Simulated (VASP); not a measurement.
Input of a VASP 6.6.1 run:

Contents of POSCAR:

```
Li2S
1.0
    0.0000000000      5.6905887493      5.6905887493
    5.6905887493      0.0000000000      5.6905887493
    5.6905887493      5.6905887493      0.0000000000
Li S
16 8
Direct
    0.1202162079      0.1450788374      0.1300724815
    0.3669130897      0.3688768583      0.4025362930
    0.1566114754      0.0695401684      0.6689674246
    0.3630510112      0.4358747591      0.8573387069
    0.0922304393      0.6294068431      0.1295571570
    0.3600116069      0.8475750423      0.3926530450
    0.1345460081      0.5458046850      0.6539358516
    0.3521601346      0.8355549328      0.9061859374
    0.6240332339      0.1209473273      0.0931707638
    0.8654021960      0.3642600250      0.4322294420
    0.6111160292      0.1502375304      0.6656530927
    0.8672638663      0.3924924289      0.8569702038
    0.6196961607      0.6180566115      0.1344284456
    0.8636268085      0.9208577936      0.3672438990
    0.6269080682      0.6818791817      0.6189777816
    0.8548558355      0.8571536646      0.8386831680
    0.0016197797     -0.0026177432      0.0115127806
   -0.0169003603      0.0205520035      0.4972142822
    0.0059920865      0.5008393025     -0.0074058242
    0.0181837951      0.4863863164      0.4876211623
    0.4927482240     -0.0174975744      0.0197607849
    0.4999885997      0.0221573734      0.4884458573
    0.5089519077      0.4946851941     -0.0136520145
    0.5156861846      0.4990460786      0.4843349469
```

INCAR.step1

```
SYSTEM = Li2S
PREC = Accurate
ENCUT = 720
ISMEAR = -1
SIGMA = 0.086
LREAL = .False.
LASPH = .True.
NELM = 120
NBANDS = 66
GGA = PE
ALGO = Normal
EDIFF = 1E-5
LWAVE = .True.
LCHARG = .False.
GGA_COMPAT = .False.
```

File INCAR.step2:

```
SYSTEM = Li2S
PREC = Accurate
ENCUT = 720
EDIFF = 1E-6
ISMEAR = -1
SIGMA = 0.086
LREAL = .False.
LASPH = .True.
NELM = 120
ALGO = Normal
ISIF = 2
LWAVE = .False.
LCHARG = .True.
METAGGA = R2SCAN
LMIXTAU = .True.
LELF = .True.
LVHAR = .True.
NBANDS = 66
ISTART = 1
GGA_COMPAT = .False.
```

Contents of KPOINTS:

```
regular mesh
0
Gamma
  2 2 2
  0 0 0
```

Potentials or basis: VASP PAW PBE potentials, release 64 (Li_sv, S).

Command:

```bash
$ cat potpaw_PBE.64/Li_sv/POTCAR potpaw_PBE.64/S/POTCAR > POTCAR
$ cp INCAR.step1 INCAR
$ mpirun -np 1 vasp_std > vasp.out
$ cp INCAR.step2 INCAR
$ mpirun -np 1 vasp_std > vasp.out
```

Problem. Predict the pressure.

Solution. 1.8 GPa.

Problem. Estimate the band gap on the k mesh.

Solution. 3.52 eV.

Problem. Predict the largest force.

Solution. 1.127 eV/Å.

Forces on the atoms (eV/Å):
```
Li  -0.286  0.070 -0.082
Li  -0.719 -0.273  0.354
Li  -0.001 -1.052  0.199
Li  -0.448 -0.102 -0.314
Li   0.254  0.213  0.148
Li   0.346 -0.289  0.424
Li   0.140 -0.246  0.855
Li   0.544  0.240  0.830
Li   0.396  0.534  0.152
Li  -0.453 -0.421 -0.045
Li  -0.576 -0.422 -0.301
Li  -0.185  0.342 -0.427
Li  -0.266  0.003  0.149
Li  -0.203  0.034 -0.200
Li  -0.707  0.252 -0.312
Li   0.268  0.573 -0.010
S    0.052 -0.313 -0.136
S   -0.126  0.753 -0.048
S    0.076 -0.358 -0.249
S    1.044  0.091 -0.003
S   -0.288 -0.456 -0.016
S   -0.119  0.343 -0.446
S    0.346  0.261  0.103
S    0.910  0.224 -0.626
```

Caveat: the k points lie up to 0.48 Å⁻¹ apart; the atoms stand as in a frame of molecular dynamics; the PAW data sets were made with another functional, which shifts forces and pressure a little. r2SCAN opens gaps a little over a GGA but as a rule still falls short of measured ones.

Timing: the r2SCAN single point behind this (24 atoms in its input) took 28 min of wall time on one MPI rank of Intel Xeon 6975P-C (Granite Rapids). The host was shared with other jobs.
